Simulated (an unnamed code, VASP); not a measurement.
This is a calculation of Ti3Ni for VASP 6.6.1.

Contents of INCAR:

```
  ALGO = Normal
  EDIFF = 1E-6
  ENCUT = 520
  GGA = PS
  ISIF = 2
  ISMEAR = -1
  ISPIN = 2
  LASPH = T
  LCHARG = F
  LMAXMIX = 4
  LORBIT = 11
  LREAL = F
  LWAVE = F
  MAGMOM = 1 1 1 1
  NBANDS = 35
  NELM = 150
  PREC = Accurate
  SIGMA = 0.05
```

The input KPOINTS:

```
k-points
0
Gamma
  7 7 7
```

File POSCAR:

```
Ti3Ni
1.0
    3.9869595569      0.0000000000      0.0000000000
    0.0000000000      3.9869595569      0.0000000000
    0.0000000000      0.0000000000      3.9869595569
Ni Ti
1 3
Direct
    0.0000000000      0.0000000000      0.0000000000
    0.5000000000      0.5000000000      0.0000000000
    0.5000000000      0.0000000000      0.5000000000
    0.0000000000      0.5000000000      0.5000000000
```

Potentials or basis: VASP PAW PBE potentials, release 64 (Ni, Ti_sv).

Run with:

```console
$ cat potpaw_PBE.64/Ni/POTCAR potpaw_PBE.64/Ti_sv/POTCAR > POTCAR
$ mpirun -np 1 vasp_std > vasp.out
```

**Question.** Translate it to the unnamed code. Potentials there: all-electron LAPW, scalar-relativistic.

**Answer.** As run (the cutoff follows the program's own potentials):

Contents of input.yaml:

```yaml
crystal:
  lattice:
    - [3.9869595569, 0.0, 0.0]
    - [0.0, 3.9869595569, 0.0]
    - [0.0, 0.0, 3.9869595569]
  atoms:
    - { symbol: Ni, position: [0.0, 0.0, 0.0], spin: 1.0 }
    - { symbol: Ti, position: [0.5, 0.5, 0.0], spin: 1.0 }
    - { symbol: Ti, position: [0.5, 0.0, 0.5], spin: 1.0 }
    - { symbol: Ti, position: [0.0, 0.5, 0.5], spin: 1.0 }
kpoints:
  mp_grid: { grid: [7, 7, 7] }
scf:
  occupations: { method: fermi_dirac, width: 0.05 }
hamiltonian:
  xc: pbesol
  pseudopotentials: { kind: all_electron, lapw: { basis_error: 0.001 } }
magnetization:
  spin_polarized: true
output:
  forces: true
  stress: true
  eigenvalues: true
```

Potentials or basis: all-electron LAPW, scalar-relativistic.

Run with:

```console
$ dft run input.yaml --threads 4 --pin off --max-ram 12288MiB --backend cpu --events-out ev --progress --plain --runs-dir out
```

Both were run:

|  | VASP | unnamed code | unnamed code less VASP |
| --- | --- | --- | --- |
| gap on the k mesh at the Fermi level (eV) | none | none | - |
| pressure (GPa) | -9.3 | -9.4 | -0.01 |
| net moment per atom (μB) | 0.00 | 0.00 | 0.000 |

VASP's potentials were made for PBE, not for PBEsol. A gap of «none» marks a metal or a gap that the smearing closes. The unnamed code ran all-electron here, and VASP with PAW potentials.

Run times:

|  | VASP | unnamed code |
| --- | --- | --- |
| wall time | not given | 10 s |
| run on | 1 core | 4 threads |
| processor | Intel Xeon 8259CL | Arm Neoverse V2 |
| launch command | `mpirun -np 1 vasp_std > vasp.out` | `dft run input.yaml --threads 4 --pin off --max-ram 12288MiB --backend cpu --events-out ev --progress --plain --runs-dir out` |

Each run was timed once on a host shared with other jobs, which can slow it. A time includes anything else that the run computed. The unnamed code was a development build. These times show the scale of the cost.
